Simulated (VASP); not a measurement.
Input of a VASP 6.6.1 run:

POSCAR

```
W
1.0
    2.8627105928      0.0000000000      0.0000000000
   -1.4313552964      2.4791800970      0.0000000000
    0.0000000000      0.0000000000      5.1462824117
W
2
Direct
    0.3333333333      0.6666666667      0.2500000000
    0.6666666667      0.3333333333      0.7500000000
```

File INCAR.step1:

```
PREC     = Accurate       # precision mode
ENCUT    = 520            # plane-wave cutoff, eV
ISMEAR   = -1             # smearing method
SIGMA    = 0.1            # smearing width, eV
LREAL    = F              # projectors in reciprocal space
LASPH    = T              # aspherical terms in the spheres
NELM     = 80             # most SCF steps
NBANDS   = 21             # bands
GGA      = PE             # functional
ALGO     = Normal         # electronic algorithm
EDIFF    = 1E-4           # SCF threshold, eV
LWAVE    = T              # write WAVECAR
LCHARG   = F              # write CHGCAR
```

File INCAR.step2:

```
PREC     = Accurate       # precision mode
ENCUT    = 520            # plane-wave cutoff, eV
EDIFF    = 1E-6           # SCF threshold, eV
ISMEAR   = -1             # smearing method
SIGMA    = 0.1            # smearing width, eV
LREAL    = F              # projectors in reciprocal space
LASPH    = T              # aspherical terms in the spheres
NELM     = 80             # most SCF steps
ALGO     = Normal         # electronic algorithm
ISIF     = 2              # what is computed and relaxed
LWAVE    = F              # write WAVECAR
LCHARG   = T              # write CHGCAR
METAGGA  = R2SCAN         # meta-GGA
LMIXTAU  = T            
LELF     = T              # ELF
LVHAR    = T            
NBANDS   = 21             # bands
ISTART   = 1
```

The input KPOINTS:

```
regular mesh
0
Gamma
  15 15 7
```

Potentials or basis: VASP PAW PBE potentials, release 64 (W_sv).

Launch:

```sh
$ cat potpaw_PBE.64/W_sv/POTCAR > POTCAR
$ cp INCAR.step1 INCAR
$ mpirun -np 1 vasp_std > vasp.out
$ cp INCAR.step2 INCAR
$ mpirun -np 1 vasp_std > vasp.out
```

(1) Predict the pressure.

(2) Estimate the band gap on the k mesh.

Results:

(1) -25.9 GPa.

(2) zero (bands 14 and 15 overlap by 1.50 eV).

Caveat: the stress differs along the axes, from -28 to -22 GPa; the PAW data sets were made with another functional, which shifts forces and pressure a little; spin-orbit coupling is left out, which moves the levels of the heavy elements.

The r2SCAN single point behind this (2 atoms in its input) needed 2.4 min (wall time) on one MPI rank of Intel Xeon Platinum 8488C (Sapphire Rapids). The host was shared, so the time is rough.
